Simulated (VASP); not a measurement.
Set up this calculation in VASP 6.6.1, as the native input.

| Property | Result |
| --- | --- |
| Task | single point |
| Functional | r2SCAN-based global hybrid with 35 % exact exchange |
| Potentials or basis | VASP PAW PBE potentials, release 64 (As) |
| Cutoff | 520 eV |
| k mesh | 5 × 5 × 5 |
| Occupations | fermi-dirac, width 0.05 eV |
| Spin | no spin polarisation |
| Dipole correction | no |
| Grid for exact exchange (PRECFOCK) | Normal |
| Share of exact exchange | 0.35 |
| Further INCAR settings | ALGO = Normal; EDIFF = 1e-07; NBANDS = 12 |

As:

```
As
1.0
     1.88080    1.08588    3.51406
    -1.88080    1.08588    3.51406
     0.00000   -2.17176    3.51406
As
2
Direct
  0.22600 0.22600 0.22600
  0.77400 0.77400 0.77400
```

These files were run (other wordings do the same):

POSCAR

```
As
1.0
    1.8807968987      1.0858785957      3.5140619945
   -1.8807968987      1.0858785957      3.5140619945
    0.0000000000     -2.1717571915      3.5140619945
As
2
Direct
    0.2260000000      0.2260000000      0.2260000000
    0.7740000000      0.7740000000      0.7740000000
```

INCAR.step1

```
SYSTEM = As
PREC = Accurate
ENCUT = 520
EDIFF = 1E-5
ISMEAR = -1
SIGMA = 0.05
LREAL = .FALSE.
LASPH = .TRUE.
NELM = 100
ALGO = Normal
ISIF = 2
LWAVE = .TRUE.
NBANDS = 12
GGA = PE
```

INCAR.step2

```
SYSTEM = As
PREC = Accurate
ENCUT = 520
EDIFF = 1E-7
ISMEAR = -1
SIGMA = 0.05
LREAL = .FALSE.
LASPH = .TRUE.
NELM = 100
ALGO = Normal
ISIF = 2
LWAVE = .FALSE.
LCHARG = .TRUE.
METAGGA = R2SCAN
LHFCALC = .TRUE.
AEXX = 0.35
LMIXTAU = .TRUE.
PRECFOCK = Normal
LELF = .TRUE.
LVHAR = .TRUE.
NBANDS = 12
ISTART = 1
```

KPOINTS

```
Automatic mesh
0
G
  5 5 5
  0 0 0
```

Potentials or basis: VASP PAW PBE potentials, release 64 (As).

Launch:

```bash
$ cat potpaw_PBE.64/As/POTCAR > POTCAR
$ cp INCAR.step1 INCAR
$ mpirun -np 1 vasp_std > vasp.out
$ cp INCAR.step2 INCAR
$ mpirun -np 1 vasp_std > vasp.out
```

It gave:

| Quantity | Value |
| --- | --- |
| Pressure | -1.6 GPa |
| Largest force | 0.315 eV/Å |
| Band gap on the k mesh | 1.15 eV (least direct gap 1.52 eV) |

Caveat: the PAW data sets were made with another functional, which shifts forces and pressure a little.

Wall time 8.8 min on 1 thread of Intel(R) Xeon(R) 6975P-C (Granite Rapids), on a shared host, peak memory 0.19 GiB.
